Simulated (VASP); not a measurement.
A run of VASP 6.6.1 is set up as follows.

File INCAR:

```
ALGO     = Normal         # electronic algorithm
EDIFF    = 1E-6           # SCF threshold, eV
EDIFFG   = -0.01          # ionic threshold
ENCUT    = 600            # plane-wave cutoff, eV
GGA      = PE             # functional
IBRION   = 2              # ionic algorithm
ISIF     = 3              # what is computed and relaxed
ISMEAR   = -1             # smearing method
LASPH    = True           # aspherical terms in the spheres
LCHARG   = False          # write CHGCAR
LREAL    = False          # projectors in reciprocal space
LWAVE    = False          # write WAVECAR
NELM     = 80             # most SCF steps
NSW      = 80             # ionic steps
PREC     = Accurate       # precision mode
SIGMA    = 0.1            # smearing width, eV
```

The input KPOINTS:

```
k-points
0
Gamma
  15 15 15
```

File POSCAR:

```
Cr
1.0
    0.0000000000      1.8167431579      1.8167431579
    1.8167431579      0.0000000000      1.8167431579
    1.8167431579      1.8167431579      0.0000000000
Cr
1
Direct
    0.0000000000      0.0000000000      0.0000000000
```

Potentials or basis: VASP PAW PBE potentials, release 64 (Cr_pv).

The run is started by

```bash
$ cat potpaw_PBE.64/Cr_pv/POTCAR > POTCAR
$ mpirun -np 1 vasp_std > vasp.out
```

(1) What does it give for the relaxed cell?

(2) Estimate the relaxed volume.

(3) What does it give for the space group after relaxing (to 0.05 Å)?

(4) Predict the band gap on the k mesh.

## Answers

(1) a = 2.561 Å, b = 2.561 Å, c = 2.561 Å, α = 60.00°, β = 60.00°, γ = 60.00°.

(2) 11.88 Å³/atom.

(3) Fm-3m (No. 225).

(4) zero (band 6 reaches 12.82 eV, above the bottom of band 7 at 9.91 eV).

Caveat: the run has no spin polarisation.

Timing: the PBE cell relaxation behind this took 27 s on one MPI rank of Intel Xeon 6975P-C. The host was shared with other jobs.
